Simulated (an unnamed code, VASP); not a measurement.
One calculation of TePt, two programs

```
CELL_PARAMETERS angstrom
2.02043 1.16650 6.79168
-2.02043 1.16650 6.79168
0.00000 -2.33299 6.79168
ATOMIC_POSITIONS crystal
Pt 0.12967 0.12967 0.12967
Pt 0.87033 0.87033 0.87033
Te 0.40200 0.40200 0.40200
Te 0.59800 0.59800 0.59800
```

Alike in both runs: task single point; functional PBEsol; k mesh 8 × 8 × 8; occupations fermi-dirac, width 0.05 eV; no spin polarisation.

|  | VASP | unnamed code |
| --- | --- | --- |
| version | VASP 6.6.1 | unnamed code |
| potentials or method | VASP PAW PBE potentials, release 64 (Pt, Te) | unnamed-code PAW |
| plane-wave cutoff (eV) | 520 | 420 |
| valence electrons in the cell | 32 | 68 |

|  | VASP | unnamed code | unnamed code less VASP |
| --- | --- | --- | --- |
| gap on the k mesh at the Fermi level (eV) | none | none | - |
| pressure (GPa) | -7.0 | -6.9 | +0.15 |
| traceless stress, the component that is largest in VASP (GPa) | 1.07 | 1.05 | -0.022 |
| rms of the force components (eV/Å) | 0.239 | 0.236 | -0.0031 |

VASP's potentials were made for PBE, not for PBEsol. Atom by atom the forces differ by 0.003 eV/Å (rms over components). A gap of «none» marks a metal or a gap that the smearing closes. VASP's potentials hold 32 valence electrons a cell and the unnamed code's 68, so a difference there can come from the potentials and not from the codes.

Neither program's run includes spin-orbit coupling.

Time and hardware:

|  | VASP | unnamed code |
| --- | --- | --- |
| wall time | not given | 10 s |
| run on | 1 core | 1 thread |
| processor | Intel Xeon 6975P-C (Granite Rapids) | Intel Xeon at 2.3 GHz |
| launch command | `mpirun -np 1 vasp_std > vasp.out` | `dft run input.yaml --threads 1 --pin off --max-ram 3584MiB --backend cpu --events-out ev --progress --plain --runs-dir out` |

Each run was timed once on a shared host, so it is rough. A run may also have computed things that aren't shown. The unnamed code was a development build. These times show the scale of the cost.
